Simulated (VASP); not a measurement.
# Mg3CdSe4 (P-4m2) in VASP: notebook

Mg3CdSe4 is run at these levels: PBE; tasks: single point, relaxation of cell and atoms.

All numbers are computed with VASP 6.6.1; they aren't measurements. Logs are shortened: lines on timing, memory, paths and dates and some standing lists are left out, and cuts for length are marked.

### 1 The cell of the first run

The structure is tetragonal, space group P-4m2 (No. 115). Conventional cell: a = 4.282 Å, b = 4.282 Å, c = 11.951 Å, α = 90.00°, β = 90.00°, γ = 90.00°. Within 3.4 Å of Mg (site symmetry 2mm) lie 4 Se at 2.58 to 2.60 Å. Mg (site symmetry -4m2) has 4 Se at 2.60 Å within 3.4 Å. Cd (site symmetry -4m2) has 4 Se at 2.67 Å within 3.5 Å. Se (site symmetry 2mm) has 4 Mg at 2.60 Å within 3.4 Å. Se (site symmetry 2mm) has 2 Mg at 2.58 Å and 2 Cd at 2.67 Å within 3.4 Å.

The cell was generated, and may not be a known phase.

### 2 Single point, PBE

INCAR

```
SYSTEM = Mg3CdSe4
PREC = Accurate
ENCUT = 600
EDIFF = 1E-6
ISMEAR = 0
SIGMA = 0.15
LREAL = .False.
LASPH = .True.
NELM = 120
ALGO = Normal
ISIF = 2
LWAVE = .False.
LCHARG = .True.
GGA = PE
LELF = .True.
LVHAR = .True.
NBANDS = 31
GGA_COMPAT = .False.
```

KPOINTS

```
Automatic mesh
0
Gamma
  3 3 1
  0 0 0
```

POSCAR

```
Mg3CdSe4
1.0
    4.2822112581      0.0000000000      0.0000000000
    0.0000000000      4.2822112581      0.0000000000
    0.0000000000      0.0000000000     11.9508136247
Mg Cd Se
3 1 4
Direct
    0.5000000000      0.5000000000      0.7461636934
    0.0000000000      0.0000000000      0.5000000000
    0.5000000000      0.5000000000      0.2538363066
    0.0000000000      0.0000000000      0.0000000000
    0.0000000000      0.5000000000      0.6230461307
    0.5000000000      0.0000000000      0.3769538693
    0.0000000000      0.5000000000      0.1328908382
    0.5000000000      0.0000000000      0.8671091618
```

Potentials or basis: VASP PAW PBE potentials, release 64 (Mg, Cd, Se).

Command:

```sh
$ cat potpaw_PBE.64/Mg/POTCAR potpaw_PBE.64/Cd/POTCAR potpaw_PBE.64/Se/POTCAR > POTCAR
$ mpirun -np 1 vasp_std > vasp.out
```

OUTCAR:

```text
SYSTEM = Mg3CdSe4
   PREC = Accurate
   ENCUT = 600
   EDIFF = 1E-6
   ISMEAR = 0
   LREAL = .False.
   LASPH = .True.
   NELM = 120
   ISIF = 2
   GGA = PE

 ion  position               nearest neighbor table
   1  0.500  0.500  0.746-   8 2.58   8 2.58   5 2.60   5 2.60
   2  0.000  0.000  0.500-   5 2.60   6 2.60   5 2.60   6 2.60
   3  0.500  0.500  0.254-   7 2.58   7 2.58   6 2.60   6 2.60
   4  0.000  0.000  0.000-   7 2.67   8 2.67   7 2.67   8 2.67
   5  0.000  0.500  0.623-   2 2.60   2 2.60   1 2.60   1 2.60
   6  0.500  0.000  0.377-   2 2.60   2 2.60   3 2.60   3 2.60
   7  0.000  0.500  0.133-   3 2.58   3 2.58   4 2.67   4 2.67
   8  0.500  0.000  0.867-   1 2.58   1 2.58   4 2.67   4 2.67

  LATTYP: Found a simple tetragonal cell.
 ALAT       =     4.2822112581
 C/A-ratio  =     2.7908043075

  Lattice vectors:

 A1 = (   4.2822112581,   0.0000000000,   0.0000000000)
 A2 = (   0.0000000000,   4.2822112581,   0.0000000000)
 A3 = (   0.0000000000,   0.0000000000,  11.9508136247)

Analysis of symmetry for initial positions (statically):
=====================================================================
 Subroutine PRICEL returns:
 Original cell was already a primitive cell.

 Routine SETGRP: Setting up the symmetry group for a
 simple tetragonal supercell.

 Subroutine GETGRP returns: Found  8 space group operations
 (whereof  8 operations were pure point group operations)
 out of a pool of 16 trial point group operations.

The static configuration has the point symmetry D_2d.

Analysis of symmetry for dynamics (positions and initial velocities):
=====================================================================
 Subroutine PRICEL returns:
 Original cell was already a primitive cell.

 Routine SETGRP: Setting up the symmetry group for a
 simple tetragonal supercell.

 Subroutine GETGRP returns: Found  8 space group operations
 (whereof  8 operations were pure point group operations)
 out of a pool of 16 trial point group operations.

The dynamic configuration has the point symmetry D_2d.

 Subroutine INISYM returns: Found  8 space group operations
 (whereof  8 operations are pure point group operations),
 and found     1 'primitive' translations

----------------------------------------------------------------------------------------

                                     Primitive cell

  volume of cell :     219.1461

  direct lattice vectors                    reciprocal lattice vectors
     4.282211258  0.000000000  0.000000000     0.233524210  0.000000000  0.000000000
     0.000000000  4.282211258  0.000000000     0.000000000  0.233524210  0.000000000
     0.000000000  0.000000000 11.950813625     0.000000000  0.000000000  0.083676311

  length of vectors
     4.282211258  4.282211258 11.950813625     0.233524210  0.233524210  0.083676311

  position of ions in fractional coordinates (direct lattice)
     0.500000000  0.500000000  0.746163693
     0.000000000  0.000000000  0.500000000
     0.500000000  0.500000000  0.253836307
     0.000000000  0.000000000  0.000000000
     0.000000000  0.500000000  0.623046131
     0.500000000  0.000000000  0.376953869
     0.000000000  0.500000000  0.132890838
     0.500000000  0.000000000  0.867109162

  ion indices of the primitive-cell ions
   primitive index   ion index
                 1           1
                 2           2
                 3           3
                 4           4
                 5           5
                 6           6
                 7           7
                 8           8

----------------------------------------------------------------------------------------

 KPOINTS: Automatic mesh

Automatic generation of k-mesh.
 Grid dimensions read from file:
 generate k-points for:    3    3    1

 Generating k-lattice:

  Cartesian coordinates                     Fractional coordinates (reciprocal lattice)
     0.077841403  0.000000000  0.000000000     0.333333333  0.000000000  0.000000000
     0.000000000  0.077841403  0.000000000     0.000000000  0.333333333  0.000000000
     0.000000000  0.000000000  0.083676311     0.000000000  0.000000000  1.000000000

  Length of vectors
     0.077841403  0.077841403  0.083676311

  Shift w.r.t. Gamma in fractional coordinates (k-lattice)
     0.000000000  0.000000000  0.000000000

 Subroutine IBZKPT returns following result:
 ===========================================

 Found      3 irreducible k-points:

 Following reciprocal coordinates:
            Coordinates               Weight
  0.000000  0.000000  0.000000      1.000000
  0.333333  0.000000  0.000000      4.000000
  0.333333  0.333333  0.000000      4.000000
   k-points           NKPTS =      3   k-points in BZ     NKDIM =      3   number of bands    NBANDS=     31
   number of dos      NEDOS =    301   number of ions     NIONS =      8
   total plane-waves  NPLWV = 124416
   dimension x,y,z NGX =    36 NGY =   36 NGZ =   96
   dimension x,y,z NGXF=    72 NGYF=   72 NGZF=  192
   ions per type =               3   1   4
   NGX,Y,Z   is equivalent  to a cutoff of  13.98, 13.98, 13.35 a.u.
   NGXF,Y,Z  is equivalent  to a cutoff of  27.95, 27.95, 26.71 a.u.
 SYSTEM =  Mg3CdSe4
   PREC   = accura    normal or accurate (medium, high low for compatibility)
   ISTART =      0    job   : 0-new  1-cont  2-samecut
   ICHARG =      2    charge: 1-file 2-atom 10-const
   ISPIN  =      1    spin polarized calculation?
   LNONCOLLINEAR =      F non collinear calculations
   LSORBIT =      F    spin-orbit coupling
   LASPH  =      T    aspherical Exc in radial PAW
   ENCUT  =  600.0 eV  44.10 Ry    6.64 a.u.   8.55  8.55 23.87*2*pi/ulx,y,z
   NELM   =    120;   NELMIN=  2; NELMDL= -5     # of ELM steps
   EDIFF  = 0.1E-05   stopping-criterion for ELM
   LREAL  =      F    real-space projection
   EDIFFG = 0.1E-04   stopping-criterion for IOM
   NSW    =      0    number of steps for IOM
   IBRION =     -1    ionic relax: 0-MD 1-quasi-New 2-CG
   NFREE  =      0    steps in history (QN), initial steepest desc. (CG)
   ISIF   =      2    stress and relaxation
   ISYM   =      2    0-nonsym 1-usesym 2-fastsym
   POTIM  = 0.5000    time-step for ionic-motion
   TEBEG  =    0.0;   TEEND  =   0.0 temperature during run
   PSTRESS=    0.0 pullay stress
   NELECT =      42.0000    total number of electrons
   NUPDOWN=      -1.0000    fix difference up-down
   EMIN   =  10.00;   EMAX   =-10.00  energy-range for DOS
   EFERMI =   0.00;   METHOD = LEGACY
   ISMEAR =     0;   SIGMA  =   0.15  broadening in eV -4-tet -1-fermi 0-gaus
   EFERMI_NEDOS =   21; number of points for ismear=-14 and -15
   IALGO  =     38    algorithm
   IMIX   =      4    mixing-type and parameters
     AMIX     =   0.40;   BMIX     =  1.00
     AMIX_MAG =   1.60;   BMIX_MAG =  1.00
  volume/ion in A,a.u.               =      27.39       184.86
  Fermi-wavevector in a.u.,A,eV,Ry     =   0.943873  1.783661 12.121369  0.890895
  Thomas-Fermi vector in A             =   2.071622
   LORBIT       =      0    0 simple, 1 ext, 2 COOP (PROOUT), +10 PAW based schemes
   GGA     = PE    functional components
   LHFCALC =     F    Hartree Fock is set to
   AEXX    =    0.0000 exact exchange contribution
   IVDW    =     0    specifies the selected vdW correction
   LEPSILON=     F    determine dielectric tensor
   LRPA    =     F    only Hartree local field effects (RPA)
 non-spin polarized calculation
 Gauss-broadening in eV      SIGMA  =   0.15
  energy-cutoff  :      600.00
  volume of cell :      219.15
 maximum number of plane-waves:      7313
 NGX is ok and might be reduce to    36

 number of electron      42.0000000 magnetization

 Free energy of the ion-electron system (eV)
  ---------------------------------------------------
  ext. energy  EPLUGINS =         0.00000000
  ---------------------------------------------------
  free energy    TOTEN  =       -27.86149493 eV

  energy without entropy =      -27.86149493  energy(sigma->0) =      -27.86149493

 E-fermi :   1.3623     XC(G=0):  -8.2641

 val. band max:        0.6650168540   @ k =   0.0000   0.0000   0.0000
 cond. band min:       2.5584153044   @ k =   0.0000   0.0000   0.0000
 fundamental gap:      1.8933984504
 Fermi energy:         1.3623438292

 k-point     1 :       0.0000    0.0000    0.0000
  band No.  band energies     occupation
      1     -11.1628      2.00000
      2     -10.9073      2.00000
      3     -10.7969      2.00000
      4     -10.4572      2.00000
      5      -6.6547      2.00000
      6      -6.6547      2.00000
[... 23 lines left out ...]
     30       7.3357      0.00000
     31       7.3816      0.00000

 k-point     2 :       0.3333    0.0000    0.0000
  band No.  band energies     occupation
      1     -10.9202      2.00000
      2     -10.7909      2.00000
      3     -10.6617      2.00000
      4     -10.4830      2.00000
      5      -6.6442      2.00000
      6      -6.5964      2.00000
[... 23 lines left out ...]
     30       7.4907      0.00000
     31       7.6203      0.00000

 k-point     3 :       0.3333    0.3333    0.0000
  band No.  band energies     occupation
      1     -10.7547      2.00000
      2     -10.6934      2.00000
      3     -10.5219      2.00000
      4     -10.4247      2.00000
      5      -6.5771      2.00000
      6      -6.5095      2.00000
[... 23 lines left out ...]
     30       7.6992      0.00000
     31       7.8658      0.00000

------------------------ aborting loop because EDIFF is reached ----------------------------------------

  FORCE on cell =-STRESS in cart. coord.  units (eV):
  Direction    XX          YY          ZZ          XY          YZ          ZX
  --------------------------------------------------------------------------------------
  -------------------------------------------------------------------------------------
  Total        0.9455417      0.9455417      0.2584216      0.0000000     -0.0000000      0.0000000
  in kB        6.9128581      6.9128581      1.8893206      0.0000000     -0.0000000      0.0000000
  external PRESSURE =       5.2383456 kB  Pullay stress =       0.0000000 kB

 VOLUME and BASIS-vectors are now :
 -----------------------------------------------------------------------------
  energy-cutoff  :      600.00
  volume of cell :      219.15
      direct lattice vectors                 reciprocal lattice vectors
     4.282211258  0.000000000  0.000000000     0.233524210  0.000000000  0.000000000
     0.000000000  4.282211258  0.000000000     0.000000000  0.233524210  0.000000000
     0.000000000  0.000000000 11.950813625     0.000000000  0.000000000  0.083676311

 POSITION                                       TOTAL-FORCE (eV/Angst)
 -----------------------------------------------------------------------------------
      2.14111      2.14111      8.91726        -0.000000     -0.000000     -0.042396
      0.00000      0.00000      5.97541        -0.000000      0.000000      0.000000
      2.14111      2.14111      3.03355        -0.000000     -0.000000      0.042396
      0.00000      0.00000      0.00000        -0.000000     -0.000000      0.000000
      0.00000      2.14111      7.44591        -0.000000      0.000000      0.004900
      2.14111      0.00000      4.50491        -0.000000     -0.000000     -0.004900
      0.00000      2.14111      1.58815         0.000000      0.000000      0.067325
      2.14111      0.00000     10.36266        -0.000000      0.000000     -0.067325
 -----------------------------------------------------------------------------------
    total drift:                                0.000000     -0.000000     -0.000000

  FREE ENERGIE OF THE ION-ELECTRON SYSTEM (eV)
  ---------------------------------------------------
  free  energy   TOTEN  =       -27.8614949257 eV

  energy  without entropy=      -27.8614949257  energy(sigma->0) =      -27.86149493
```

Wall time 44 s (1 thread of Intel Xeon 8481C, shared host); peak memory 0.34 GiB.

What came out:

- Free energy: -27.8615 eV
- Pressure: 0.5 GPa
- Largest force: 0.067 eV/Å
- Band gap on the k mesh: 1.89 eV

Forces in eV/Å, atoms in the order of the input:
```
Mg   0.000  0.000 -0.042
Mg   0.000  0.000  0.000
Mg   0.000  0.000  0.042
Cd   0.000  0.000  0.000
Se   0.000  0.000  0.005
Se   0.000  0.000 -0.005
Se   0.000  0.000  0.067
Se   0.000  0.000 -0.067
```

Levels at points of the mesh, in eV from the valence-band top:
```tsv
k point	band 18	band 19	band 20	band 21	band 22	band 23	band 24	band 25
(0.00, 0.00, 0.00)	-0.72	-0.07	0.00	0.00	1.89	3.35	4.20	4.22
```

Caveat: the k points lie up to 0.53 Å⁻¹ apart.

### 3 Relaxation of cell and atoms, PBE

This run uses another cell than the first one, of 31.34 Å³/atom.

INCAR

```
PREC     = Accurate       # precision mode
ENCUT    = 600            # plane-wave cutoff, eV
EDIFF    = 1E-7           # SCF threshold, eV
ISMEAR   = 0              # smearing method
SIGMA    = 0.15           # smearing width, eV
LREAL    = F              # projectors in reciprocal space
LASPH    = T              # aspherical terms in the spheres
NELM     = 120            # most SCF steps
ALGO     = Normal         # electronic algorithm
ISIF     = 3              # what is computed and relaxed
LWAVE    = F              # write WAVECAR
LCHARG   = F              # write CHGCAR
GGA      = PE             # functional
IBRION   = 2              # ionic algorithm
NSW      = 36             # ionic steps
EDIFFG   = -0.08          # ionic threshold
GGA_COMPAT= F            
NELMIN   = 4
```

KPOINTS

```
regular mesh
0
Gamma
  3 3 1
```

POSCAR

```
Mg3CdSe4
1.0
    4.4666638500      0.0000000000      0.0000000000
    0.0000000000      4.4666638500      0.0000000000
    0.0000000000      0.0000000000     12.5652686100
Mg Cd Se
3 1 4
Direct
    0.5000000000      0.5000000000      0.7475909600
    0.0000000000      0.0000000000      0.5000000000
    0.5000000000      0.5000000000      0.2524090400
    0.0000000000      0.0000000000      0.0000000000
    0.0000000000      0.5000000000      0.6240602700
    0.5000000000      0.0000000000      0.3759397300
    0.0000000000      0.5000000000      0.1290356700
    0.5000000000      0.0000000000      0.8709643300
```

Potentials or basis: VASP PAW PBE potentials, release 64 (Mg, Cd, Se).

Command:

```sh
$ cat potpaw_PBE.64/Mg/POTCAR potpaw_PBE.64/Cd/POTCAR potpaw_PBE.64/Se/POTCAR > POTCAR
$ mpirun -np 1 vasp_std > vasp.out
```

Run time: 6.1 min. Hardware: 1 thread of Intel Xeon 8481C, shared host; peak memory 0.38 GiB.

The run converged. Its results:

```yaml
Free_energy: -27.8758 eV
Relaxed_volume: 27.62 Å³/atom
Relaxed_cell: a = 4.335 Å, b = 4.335 Å, c = 11.763 Å, α = 90.00°, β = 90.00°, γ = 90.00°
Space_group_after_relaxing_to_0.1_Å: P-4m2 (No. 115)
Energy_gained_by_relaxing: 56.4 meV/atom
Ionic_steps: 8
Pressure_after_relaxing: 0.1 GPa
Largest_force_after_relaxing: 0.037 eV/Å
Band_gap_on_the_k_mesh: 1.87 eV
```

Forces in eV/Å, atoms in the order of the input:
```
Mg   0.000  0.000 -0.004
Mg   0.000  0.000  0.000
Mg   0.000  0.000  0.004
Cd   0.000  0.000  0.000
Se   0.000  0.000 -0.037
Se   0.000  0.000  0.037
Se   0.000  0.000 -0.005
Se   0.000  0.000  0.005
```

Step by step:
```csv
step,energy change (eV),largest force (eV/Å),pressure (GPa),volume (Å³)
1,0.0000,0.2095,-4.23,250.69
2,-0.4282,0.2769,0.02,221.88
3,-0.4282,0.2773,0.04,221.76
4,-0.4363,0.1757,0.03,221.68
5,-0.4437,0.1622,0.01,221.46
6,-0.4478,0.0891,-0.02,221.48
7,-0.4497,0.0866,-0.05,221.49
8,-0.4508,0.0375,0.05,220.99
```

Final structure:
```xyz
8
Lattice="4.3345 0.0000 0.0000 0.0000 4.3345 0.0000 0.0000 0.0000 11.7626" Properties=species:S:1:pos:R:3 pbc="T T T"
Mg    2.1673    2.1673    8.7630
Mg    0.0000    0.0000    5.8813
Mg    2.1673    2.1673    2.9996
Cd    0.0000    0.0000   11.7626
Se    0.0000    2.1673    7.3278
Se    2.1673    0.0000    4.4348
Se    0.0000    2.1673    1.5805
Se    2.1673    0.0000   10.1821
```

Levels at points of the mesh, in eV from the valence-band top:
| k point | band 17 | band 18 | band 19 | band 20 | band 21 | band 22 | band 23 | band 24 | band 25 | band 26 |
| --- | --- | --- | --- | --- | --- | --- | --- | --- | --- | --- |
| (0.00, 0.00, 0.00) | -0.74 | -0.74 | -0.01 | 0.00 | 0.00 | 1.87 | 3.36 | 4.20 | 4.26 | 4.38 |

Caveat: the k points lie up to 0.53 Å⁻¹ apart in the final cell; the relaxation stopped at a loose force limit of 0.08 eV/Å, so its end isn't a converged minimum.
